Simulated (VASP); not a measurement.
# YGa6 in VASP: single point with PBEsol

Aim: the single point of YGa6 with PBEsol.

All numbers are computed with VASP 6.6.1; they aren't measurements. Logs are shortened: lines on timing, memory, paths and dates and some standing lists are left out, and cuts for length are marked.

## 1. The cell of the first run

The cell holds a disordered packing, 14 atoms: a = 7.155 Å, b = 5.618 Å, c = 7.757 Å, α = 105.65°, β = 83.71°, γ = 99.28°.

## 2. Single point, PBEsol

Input file INCAR:

```
PREC = Accurate ; ENCUT = 520
EDIFF = 1E-6 ; ISMEAR = 0
SIGMA = 0.15 ; LREAL = F
LASPH = T ; NELM = 100
ALGO = Normal ; ISIF = 2
LWAVE = F ; LCHARG = F
GGA = PS ; NBANDS = 102
```

Input file KPOINTS:

```
Automatic mesh
0
Gamma
  2 3 2
```

Input file POSCAR:

```
YGa6
1.0
    7.1217410000     -0.5153490000     -0.4566850000
   -0.5419760000      5.5650810000     -0.5410860000
    1.2470010000     -1.2570430000      7.5517120000
Ga Y
12 2
Direct
    0.0677852965      0.1266926691      0.9505895031
    0.8208719384     -0.0364759318      0.2122456848
    0.1251915942      0.7426513712      0.1279189915
    0.7797727485      0.0260908892      0.7408607389
    0.0545240333      0.7730904168      0.5936542216
    0.0972585095      0.4121883498      0.2707826845
    0.4317027013      0.2635691658      0.7182699411
    0.7694495786      0.3361599857      0.4622033445
    0.1822227952      0.0673064956      0.4207141400
    0.3111494212      0.7429770308      0.8177340109
    0.6254591597      0.6315003878      1.0011097927
   -0.0351039543      0.4797795229      0.7875360625
    0.5027767560      0.1710099811      0.0988278829
    0.5064100227      0.7639543662      0.4769089279
```

Potentials or basis: VASP PAW PBE potentials, release 64 (Ga_d, Y_sv).

Launch:

```bash
$ cat potpaw_PBE.64/Ga_d/POTCAR potpaw_PBE.64/Y_sv/POTCAR > POTCAR
$ mpirun -np 1 vasp_std > vasp.out
```

OUTCAR:

```text
PREC = Accurate
   ENCUT = 520
   EDIFF = 1E-6
   ISMEAR = 0
   LREAL = F
   LASPH = T
   NELM = 100
   ISIF = 2
   GGA = PS

 ion  position               nearest neighbor table
   1  0.068  0.127  0.951-   6 2.58   4 2.66   2 2.79  12 2.85  10 2.89  13 3.38
   2  0.821  0.964  0.212-  11 2.48   8 2.49   3 2.61   1 2.79   6 2.91  13 3.03  14 3.15
   3  0.125  0.743  0.128-   6 2.38   9 2.53   2 2.61  10 2.62  12 2.91  13 3.35
   4  0.780  0.026  0.741-   5 2.59  12 2.63   1 2.66  14 2.92  13 3.22
   5  0.055  0.773  0.594-   9 2.41  12 2.48   4 2.59  10 2.72   6 2.79  14 3.27
   6  0.097  0.412  0.271-   3 2.38   1 2.58   8 2.67   9 2.69   5 2.79   2 2.91  13 3.39  14 3.53

   7  0.432  0.264  0.718-  10 2.84  11 2.88  14 3.02  13 3.24
   8  0.769  0.336  0.462-   2 2.49   6 2.67  12 2.88  14 3.25  13 3.41  14 3.48
   9  0.182  0.067  0.421-   5 2.41   3 2.53   6 2.69  14 3.22  13 3.31
  10  0.311  0.743  0.818-   3 2.62  12 2.67   5 2.72   7 2.84  14 2.87   1 2.89  13 3.03
  11  0.625  0.632  0.001-   2 2.48  13 2.87   7 2.88  12 2.90  13 3.16  14 3.60
  12  0.965  0.480  0.788-   5 2.48   4 2.63  10 2.67   1 2.85   8 2.88  11 2.90   3 2.91
  13  0.503  0.171  0.099-  11 2.87   2 3.03  10 3.03  11 3.16   4 3.22   7 3.24   9 3.31   3 3.35
                             1 3.38   6 3.39   8 3.41  14 3.80  14 4.18
  14  0.506  0.764  0.477-  10 2.87   4 2.92   7 3.02   2 3.15   9 3.22   8 3.25   5 3.27   8 3.48
                             6 3.53  11 3.60  13 3.80  13 4.18

  LATTYP: Found a triclinic cell.
 ALAT       =     5.6175295799
 B/A-ratio  =     1.4701550770
 C/A-ratio  =     1.2736830443
 COS(alpha) =     0.0067826062
 COS(beta)  =     0.1612380439
 COS(gamma) =     0.4267682013

  Lattice vectors:

 A1 = (   0.5419760000,  -5.5650810000,   0.5410860000)
 A2 = (  -0.7050250000,  -4.3080380000,  -7.0106260000)
 A3 = (   7.1217410000,  -0.5153490000,  -0.4566850000)

Analysis of symmetry for initial positions (statically):
=====================================================================
 Subroutine PRICEL returns:
 Original cell was already a primitive cell.

 Routine SETGRP: Setting up the symmetry group for a
 triclinic supercell.

 Subroutine GETGRP returns: Found  1 space group operations
 (whereof  1 operations were pure point group operations)
 out of a pool of  2 trial point group operations.

The static configuration has the point symmetry C_1 .

Analysis of symmetry for dynamics (positions and initial velocities):
[... 133 lines left out ...]
   ISMEAR =     0;   SIGMA  =   0.15  broadening in eV -4-tet -1-fermi 0-gaus
   EFERMI_NEDOS =   21; number of points for ismear=-14 and -15
   IALGO  =     38    algorithm
   IMIX   =      4    mixing-type and parameters
     AMIX     =   0.40;   BMIX     =  1.00
     AMIX_MAG =   1.60;   BMIX_MAG =  1.00
  volume/ion in A,a.u.               =      21.11       142.46
  Fermi-wavevector in a.u.,A,eV,Ry     =   1.382519  2.612582 26.005617  1.911359
  Thomas-Fermi vector in A             =   2.507203
   LORBIT       =      0    0 simple, 1 ext, 2 COOP (PROOUT), +10 PAW based schemes
   GGA     = PS    functional components
   LHFCALC =     F    Hartree Fock is set to
   AEXX    =    0.0000 exact exchange contribution
   IVDW    =     0    specifies the selected vdW correction
   LEPSILON=     F    determine dielectric tensor
   LRPA    =     F    only Hartree local field effects (RPA)
 non-spin polarized calculation
 Gauss-broadening in eV      SIGMA  =   0.15
  energy-cutoff  :      520.00
  volume of cell :      295.55
 maximum number of plane-waves:      7975
 NGX is ok and might be reduce to    54

 number of electron     178.0000038 magnetization

 Free energy of the ion-electron system (eV)
  ---------------------------------------------------
  ext. energy  EPLUGINS =         0.00000000
  ---------------------------------------------------
  free energy    TOTEN  =       -54.68064446 eV

  energy without entropy =      -54.58875980  energy(sigma->0) =      -54.63470213

 E-fermi :   4.6291     XC(G=0): -10.6421

 val. band max:        4.6131910465   @ k =   0.5000   0.3333  -0.0000
 cond. band min:       4.6334936244   @ k =   0.5000   0.0000   0.0000
 fundamental gap:      0.0203025779
 Fermi energy:         4.6290690668

 k-point     1 :       0.0000    0.0000    0.0000
  band No.  band energies     occupation
      1     -38.4007      2.00000
      2     -38.3422      2.00000
      3     -18.4554      2.00000
      4     -18.4340      2.00000
      5     -18.4166      2.00000
      6     -18.3886      2.00000
[... 821 lines left out ...]
    100       7.2233      0.00000
    101       7.6201      0.00000
 [bands above 101 left out]

------------------------ aborting loop because EDIFF is reached ----------------------------------------

  FORCE on cell =-STRESS in cart. coord.  units (eV):
  Direction    XX          YY          ZZ          XY          YZ          ZX
  --------------------------------------------------------------------------------------
  -------------------------------------------------------------------------------------
  Total       -9.6585829      2.7483052     -4.3654993      0.8295591     -0.4652189     -1.7661069
  in kB      -52.3591860     14.8985648    -23.6653756      4.4970404     -2.5219521     -9.5740670
  external PRESSURE =     -20.3753322 kB  Pullay stress =       0.0000000 kB

 VOLUME and BASIS-vectors are now :
 -----------------------------------------------------------------------------
  energy-cutoff  :      520.00
  volume of cell :      295.55
      direct lattice vectors                 reciprocal lattice vectors
     7.121741000 -0.515349000 -0.456685000     0.139894119  0.011565254 -0.021175342
    -0.541976000  5.565081000 -0.541086000     0.015110264  0.183897159  0.028116025
     1.247001000 -1.257043000  7.551712000     0.009542670  0.013875775  0.133154274

 POSITION                                       TOTAL-FORCE (eV/Angst)
 -----------------------------------------------------------------------------------
      1.59947     -0.52481      7.07907         0.154299      0.245772     -0.121175
      5.58850      4.67225      0.70659         0.492093     -0.223614     -0.172013
      0.64860      3.90760      0.50700         0.111605      0.437036     -1.023695
      6.46305     -1.18795      5.22454        -0.073043      0.142949      0.161188
      0.70960      3.52796      4.03990        -0.279959     -0.372312     -0.125260
      0.80692      1.90335      1.77743         0.689055     -0.752074      0.771954
      3.82731      0.34141      5.08440        -0.071627      0.226064      0.027068
      5.87400      0.89321      2.95714        -0.375661      0.382166      0.530635
      1.78590     -0.24820      3.05747         0.531315      1.177625     -0.326113
      2.83297      2.94645      5.63118         0.183516     -0.351544      0.454306
      4.11348      3.19063     -0.61895        -0.358641      0.307518     -0.386705
      7.59377      1.18279      5.24699        -0.312567     -0.431487      0.585436
      3.61120      0.56835      0.42418        -0.461950     -0.647554      0.224819
      3.78718      3.39099      2.95684        -0.228434     -0.140544     -0.600445
 -----------------------------------------------------------------------------------
    total drift:                               -0.000120     -0.001264      0.000350

  FREE ENERGIE OF THE ION-ELECTRON SYSTEM (eV)
  ---------------------------------------------------
  free  energy   TOTEN  =       -54.6806444609 eV

  energy  without entropy=      -54.5887597957  energy(sigma->0) =      -54.63470213
```

It took 7.3 min on 1 thread of Intel Xeon 8481C, shared host; peak memory 0.45 GiB.

What came out:

```yaml
Free_energy: -54.6806 eV
Pressure: -2.0 GPa
Largest_force: 1.332 eV/Å
Band_gap_on_the_k_mesh: zero (bands 89 and 90 overlap by 0.79 eV)
```

Forces in eV/Å, atoms in the order of the input:
```
Ga   0.154  0.246 -0.121
Ga   0.492 -0.224 -0.172
Ga   0.112  0.437 -1.024
Ga  -0.073  0.143  0.161
Ga  -0.280 -0.372 -0.125
Ga   0.689 -0.752  0.772
Ga  -0.072  0.226  0.027
Ga  -0.376  0.382  0.531
Ga   0.531  1.178 -0.326
Ga   0.184 -0.352  0.454
Ga  -0.359  0.308 -0.387
Ga  -0.313 -0.431  0.585
Y   -0.462 -0.648  0.225
Y   -0.228 -0.141 -0.600
```

Caveat: the k points lie up to 0.45 Å⁻¹ apart, too coarse for converged energies and pressures of a metal; the PAW data sets were made with another functional, which shifts forces and pressure a little.

The gap in the log of VASP goes by the Fermi energy; the results here count the filled bands.